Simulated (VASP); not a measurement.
# NbAs (F-43m) in VASP: further runs

The runs below take NbAs through single point, with PBEsol.

Program: VASP 6.6.1. These are calculated values, not measurements. Logs are shortened: lines on timing, memory, paths and dates and some standing lists are left out, and cuts for length are marked.

### 1 The cell of the first run

It takes space group F-43m (No. 216, cubic). Conventional cell: a = 6.071 Å, b = 6.071 Å, c = 6.071 Å, α = 90.00°, β = 90.00°, γ = 90.00°. Within 3.5 Å of Nb (site symmetry -43m) lie 4 As at 2.63 Å. As (site symmetry -43m) has 4 Nb at 2.63 Å within 3.5 Å.

### 2 Single point, PBEsol

INCAR reads:

```
PREC     = Accurate       # precision mode
ENCUT    = 500            # plane-wave cutoff, eV
EDIFF    = 1E-6           # SCF threshold, eV
ISMEAR   = 0              # smearing method
SIGMA    = 0.1            # smearing width, eV
LREAL    = False          # projectors in reciprocal space
LASPH    = True           # aspherical terms in the spheres
NELM     = 120            # most SCF steps
ALGO     = Normal         # electronic algorithm
ISIF     = 2              # what is computed and relaxed
LWAVE    = False          # write WAVECAR
LCHARG   = True           # write CHGCAR
GGA      = PS             # functional
LELF     = True           # ELF
LVHAR    = True         
NBANDS   = 16             # bands
GGA_COMPAT= False
```

KPOINTS reads:

```
Automatic mesh
0
Gamma
  12 12 12
```

POSCAR reads:

```
NbAs
1.0
    0.0000000000      3.0352834662      3.0352834662
    3.0352834662      0.0000000000      3.0352834662
    3.0352834662      3.0352834662      0.0000000000
Nb As
1 1
Direct
    0.0000000000      0.0000000000      0.0000000000
    0.2500000000      0.2500000000      0.2500000000
```

Potentials or basis: VASP PAW PBE potentials, release 64 (Nb_sv, As).

The run is started by

```
$ cat potpaw_PBE.64/Nb_sv/POTCAR potpaw_PBE.64/As/POTCAR > POTCAR
$ mpirun -np 1 vasp_std > vasp.out
```

OUTCAR:

```text
PREC = Accurate
   ENCUT = 500
   EDIFF = 1E-6
   ISMEAR = 0
   LREAL = False
   LASPH = True
   NELM = 120
   ISIF = 2
   GGA = PS

 ion  position               nearest neighbor table
   1  0.000  0.000  0.000-   2 2.63   2 2.63   2 2.63   2 2.63
   2  0.250  0.250  0.250-   1 2.63   1 2.63   1 2.63   1 2.63

  LATTYP: Found a face centered cubic cell.
 ALAT       =     6.0705669324

  Lattice vectors:

 A1 = (   0.0000000000,   3.0352834662,   3.0352834662)
 A2 = (   3.0352834662,   0.0000000000,   3.0352834662)
 A3 = (   3.0352834662,   3.0352834662,   0.0000000000)

Analysis of symmetry for initial positions (statically):
=====================================================================
 Subroutine PRICEL returns:
 Original cell was already a primitive cell.

 Routine SETGRP: Setting up the symmetry group for a
 face centered cubic supercell.

 Subroutine GETGRP returns: Found 24 space group operations
 (whereof 24 operations were pure point group operations)
 out of a pool of 48 trial point group operations.

The static configuration has the point symmetry T_d .

Analysis of symmetry for dynamics (positions and initial velocities):
=====================================================================
 Subroutine PRICEL returns:
 Original cell was already a primitive cell.

 Routine SETGRP: Setting up the symmetry group for a
 face centered cubic supercell.

 Subroutine GETGRP returns: Found 24 space group operations
 (whereof 24 operations were pure point group operations)
 out of a pool of 48 trial point group operations.

The dynamic configuration has the point symmetry T_d .

 Subroutine INISYM returns: Found 24 space group operations
 (whereof 24 operations are pure point group operations),
 and found     1 'primitive' translations

----------------------------------------------------------------------------------------

                                     Primitive cell

  volume of cell :      55.9278

  direct lattice vectors                    reciprocal lattice vectors
     0.000000000  3.035283466  3.035283466    -0.164729260  0.164729260  0.164729260
     3.035283466  0.000000000  3.035283466     0.164729260 -0.164729260  0.164729260
     3.035283466  3.035283466  0.000000000     0.164729260  0.164729260 -0.164729260

  length of vectors
     4.292539044  4.292539044  4.292539044     0.285319448  0.285319448  0.285319448

  position of ions in fractional coordinates (direct lattice)
     0.000000000  0.000000000  0.000000000
     0.250000000  0.250000000  0.250000000

  ion indices of the primitive-cell ions
   primitive index   ion index
                 1           1
                 2           2

----------------------------------------------------------------------------------------

 KPOINTS: Automatic mesh

Automatic generation of k-mesh.
 Grid dimensions read from file:
 generate k-points for:   12   12   12

 Generating k-lattice:

  Cartesian coordinates                     Fractional coordinates (reciprocal lattice)
    -0.013727438  0.013727438  0.013727438     0.083333333  0.000000000  0.000000000
     0.013727438 -0.013727438  0.013727438     0.000000000  0.083333333  0.000000000
     0.013727438  0.013727438 -0.013727438     0.000000000  0.000000000  0.083333333

  Length of vectors
     0.023776621  0.023776621  0.023776621

  Shift w.r.t. Gamma in fractional coordinates (k-lattice)
     0.000000000  0.000000000  0.000000000

 Subroutine IBZKPT returns following result:
 ===========================================

 Found     72 irreducible k-points:

 Following reciprocal coordinates:
            Coordinates               Weight
  0.000000  0.000000  0.000000      1.000000
  0.083333  0.000000  0.000000      8.000000
  0.166667  0.000000  0.000000      8.000000
  0.250000  0.000000  0.000000      8.000000
  0.333333  0.000000  0.000000      8.000000
  0.416667  0.000000  0.000000      8.000000
[... 16 lines left out ...]
  0.500000  0.166667  0.000000     24.000000
 -0.416667  0.166667  0.000000     24.000000
 [... further k-points ...]
   k-points           NKPTS =     72   k-points in BZ     NKDIM =     72   number of bands    NBANDS=     16
   number of dos      NEDOS =    301   number of ions     NIONS =      2
   total plane-waves  NPLWV =  32768
   dimension x,y,z NGX =    32 NGY =   32 NGZ =   32
   dimension x,y,z NGXF=    64 NGYF=   64 NGZF=   64
   ions per type =               1   1
   NGX,Y,Z   is equivalent  to a cutoff of  12.39, 12.39, 12.39 a.u.
   NGXF,Y,Z  is equivalent  to a cutoff of  24.79, 24.79, 24.79 a.u.
 SYSTEM =  unknown system
   PREC   = accura    normal or accurate (medium, high low for compatibility)
   ISTART =      0    job   : 0-new  1-cont  2-samecut
   ICHARG =      2    charge: 1-file 2-atom 10-const
   ISPIN  =      1    spin polarized calculation?
   LNONCOLLINEAR =      F non collinear calculations
   LSORBIT =      F    spin-orbit coupling
   LASPH  =      T    aspherical Exc in radial PAW
   ENCUT  =  500.0 eV  36.75 Ry    6.06 a.u.   7.83  7.83  7.83*2*pi/ulx,y,z
   NELM   =    120;   NELMIN=  2; NELMDL= -5     # of ELM steps
   EDIFF  = 0.1E-05   stopping-criterion for ELM
   LREAL  =      F    real-space projection
   EDIFFG = 0.1E-04   stopping-criterion for IOM
   NSW    =      0    number of steps for IOM
   IBRION =     -1    ionic relax: 0-MD 1-quasi-New 2-CG
   NFREE  =      0    steps in history (QN), initial steepest desc. (CG)
   ISIF   =      2    stress and relaxation
   ISYM   =      2    0-nonsym 1-usesym 2-fastsym
   POTIM  = 0.5000    time-step for ionic-motion
   TEBEG  =    0.0;   TEEND  =   0.0 temperature during run
   PSTRESS=    0.0 pullay stress
   NELECT =      18.0000    total number of electrons
   NUPDOWN=      -1.0000    fix difference up-down
   EMIN   =  10.00;   EMAX   =-10.00  energy-range for DOS
   EFERMI =   0.00;   METHOD = LEGACY
   ISMEAR =     0;   SIGMA  =   0.10  broadening in eV -4-tet -1-fermi 0-gaus
   EFERMI_NEDOS =   21; number of points for ismear=-14 and -15
   IALGO  =     38    algorithm
   IMIX   =      4    mixing-type and parameters
     AMIX     =   0.40;   BMIX     =  1.00
     AMIX_MAG =   1.60;   BMIX_MAG =  1.00
  volume/ion in A,a.u.               =      27.96       188.71
  Fermi-wavevector in a.u.,A,eV,Ry     =   1.121906  2.120095 17.125282  1.258673
  Thomas-Fermi vector in A             =   2.258562
   LORBIT       =      0    0 simple, 1 ext, 2 COOP (PROOUT), +10 PAW based schemes
   GGA     = PS    functional components
   LHFCALC =     F    Hartree Fock is set to
   AEXX    =    0.0000 exact exchange contribution
   IVDW    =     0    specifies the selected vdW correction
   LEPSILON=     F    determine dielectric tensor
   LRPA    =     F    only Hartree local field effects (RPA)
 non-spin polarized calculation
 Gauss-broadening in eV      SIGMA  =   0.10
  energy-cutoff  :      500.00
  volume of cell :       55.93
 maximum number of plane-waves:      1435
   NGX = 15   NGY = 15   NGZ = 15

 number of electron      17.9999999 magnetization

 Free energy of the ion-electron system (eV)
  ---------------------------------------------------
  ext. energy  EPLUGINS =         0.00000000
  ---------------------------------------------------
  free energy    TOTEN  =       -14.97860984 eV

  energy without entropy =      -14.96082841  energy(sigma->0) =      -14.96971912

 E-fermi :   4.5474     XC(G=0):  -9.5092

 val. band max:        4.5199770775   @ k =   0.2500   0.0000   0.0000
 cond. band min:       4.5500718956   @ k =   0.0833   0.0000   0.0000
 fundamental gap:      0.0300948182
 Fermi energy:         4.5473899954

 k-point     1 :       0.0000    0.0000    0.0000
  band No.  band energies     occupation
      1     -51.0186      2.00000
      2     -27.0710      2.00000
      3     -27.0710      2.00000
      4     -27.0710      2.00000
      5      -6.6955      2.00000
      6       1.4975      2.00000
[... 8 lines left out ...]
     15      11.7278      0.00000
     16      11.7278      0.00000

 k-point     2 :       0.0833    0.0000    0.0000
  band No.  band energies     occupation
      1     -51.0185      2.00000
      2     -27.0735      2.00000
      3     -27.0714      2.00000
      4     -27.0714      2.00000
      5      -6.6531      2.00000
      6       1.3994      2.00000
[... 8 lines left out ...]
     15      11.5290      0.00000
     16      11.8144      0.00000

 k-point     3 :       0.1667    0.0000    0.0000
  band No.  band energies     occupation
      1     -51.0182      2.00000
      2     -27.0800      2.00000
      3     -27.0724      2.00000
      4     -27.0724      2.00000
      5      -6.5352      2.00000
      6       1.1757      2.00000
[... 8 lines left out ...]
     15      11.1729      0.00000
     16      12.0719      0.00000

 k-point     4 :       0.2500    0.0000    0.0000
  band No.  band energies     occupation
      1     -51.0178      2.00000
      2     -27.0890      2.00000
      3     -27.0738      2.00000
      4     -27.0738      2.00000
      5      -6.3693      2.00000
      6       0.9507      2.00000
[... 8 lines left out ...]
     15      11.0421      0.00000
     16      12.4358      0.00000
[... 324 lines left out ...]
 k-point    22 :       0.4167    0.1667    0.0000
  band No.  band energies     occupation
      1     -51.0171      2.00000
      2     -27.1001      2.00000
      3     -27.0796      2.00000
      4     -27.0782      2.00000
      5      -6.0581      2.00000
      6       0.7658      2.00000
[... 8 lines left out ...]
     15      11.7521      0.00000
     16      12.4750      0.00000

 k-point    23 :       0.5000    0.1667    0.0000
  band No.  band energies     occupation
      1     -51.0169      2.00000
      2     -27.1040      2.00000
      3     -27.0814      2.00000
      4     -27.0784      2.00000
      5      -5.9669      2.00000
      6       0.8432      2.00000
[... 8 lines left out ...]
     15      12.1252      0.00000
     16      13.1404      0.00000

 k-point    24 :      -0.4167    0.1667    0.0000
  band No.  band energies     occupation
      1     -51.0168      2.00000
      2     -27.1044      2.00000
      3     -27.0824      2.00000
      4     -27.0778      2.00000
      5      -5.9551      2.00000
      6       0.9143      2.00000
[... 8 lines left out ...]
     15      12.0527      0.00000
     16      13.1684      0.00000

 [... further k-points ...]

------------------------ aborting loop because EDIFF is reached ----------------------------------------

  FORCE on cell =-STRESS in cart. coord.  units (eV):
  Direction    XX          YY          ZZ          XY          YZ          ZX
  --------------------------------------------------------------------------------------
  -------------------------------------------------------------------------------------
  Total       -4.1079971     -4.1079971     -4.1079971      0.0000000     -0.0000000      0.0000000
  in kB     -117.6827875   -117.6827875   -117.6827875      0.0000000     -0.0000000      0.0000000
  external PRESSURE =    -117.6827875 kB  Pullay stress =       0.0000000 kB

 VOLUME and BASIS-vectors are now :
 -----------------------------------------------------------------------------
  energy-cutoff  :      500.00
  volume of cell :       55.93
      direct lattice vectors                 reciprocal lattice vectors
     0.000000000  3.035283466  3.035283466    -0.164729260  0.164729260  0.164729260
     3.035283466  0.000000000  3.035283466     0.164729260 -0.164729260  0.164729260
     3.035283466  3.035283466  0.000000000     0.164729260  0.164729260 -0.164729260

 POSITION                                       TOTAL-FORCE (eV/Angst)
 -----------------------------------------------------------------------------------
      0.00000      0.00000      0.00000        -0.000000     -0.000000     -0.000000
      1.51764      1.51764      1.51764         0.000000      0.000000      0.000000
 -----------------------------------------------------------------------------------
    total drift:                                0.000000      0.000000      0.000000

  FREE ENERGIE OF THE ION-ELECTRON SYSTEM (eV)
  ---------------------------------------------------
  free  energy   TOTEN  =       -14.9786098353 eV

  energy  without entropy=      -14.9608284055  energy(sigma->0) =      -14.96971912
```

It took 30 s on 1 thread of Intel Xeon (Emerald Rapids), shared host; peak memory 0.22 GiB.

What came out:

```
Free energy            : -14.9786 eV
Pressure               : -11.8 GPa
Band gap on the k mesh : zero (bands 9 and 10 overlap by 0.36 eV)
```

Caveat: the cell stands under tension; the PAW data sets were made with another functional, which shifts forces and pressure a little.

(Continued in part 2 of 2.)

The gap in the log of VASP goes by the Fermi energy; the results here count the filled bands.